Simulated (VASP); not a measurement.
A run of VASP 6.6.1:

File INCAR:

```
SYSTEM = MnBr2
  PREC = Accurate
  ENCUT = 680
  EDIFF = 1E-6
  ISMEAR = -1
  SIGMA = 0.03
  LREAL = .False.
  LASPH = .True.
  NELM = 200
  ALGO = Normal
  ISIF = 2
  LWAVE = .False.
  LCHARG = .False.
  ISPIN = 2
  MAGMOM = 4 0 0
  LORBIT = 11
  LMAXMIX = 4
  NBANDS = 26
  GGA_COMPAT = .False.
```

Contents of KPOINTS:

```
Automatic mesh
0
Gamma
  7 7 4
  0 0 0
```

Contents of POSCAR:

```
MnBr2
1.0
    3.8200000000      0.0000000000      0.0000000000
   -1.9100000000      3.3082170425      0.0000000000
    0.0000000000      0.0000000000      6.1900000000
Mn Br
1 2
Direct
    0.0000000000      0.0000000000      0.0000000000
    0.3333333333      0.6666666667      0.2500000000
    0.6666666667      0.3333333333      0.7500000000
```

Potentials or basis: VASP PAW LDA potentials, release 64 (Mn_sv, Br).

The run is started by

```console
$ cat potpaw_LDA.64/Mn_sv/POTCAR potpaw_LDA.64/Br/POTCAR > POTCAR
$ mpirun -np 1 vasp_std > vasp.out
```

Hardware: 1 thread of Intel(R) Xeon(R) Platinum 8259CL CPU @ 2.50GHz (Skylake/Cascade Lake), with other jobs on the host.

Q: How long does it take, and how much memory?

A: Run time: 2 min on 1 thread of Intel(R) Xeon(R) Platinum 8259CL CPU @ 2.50GHz (Skylake/Cascade Lake), on a shared host, peak memory 0.28 GiB. Counts: scf iterations 13, k points 28.
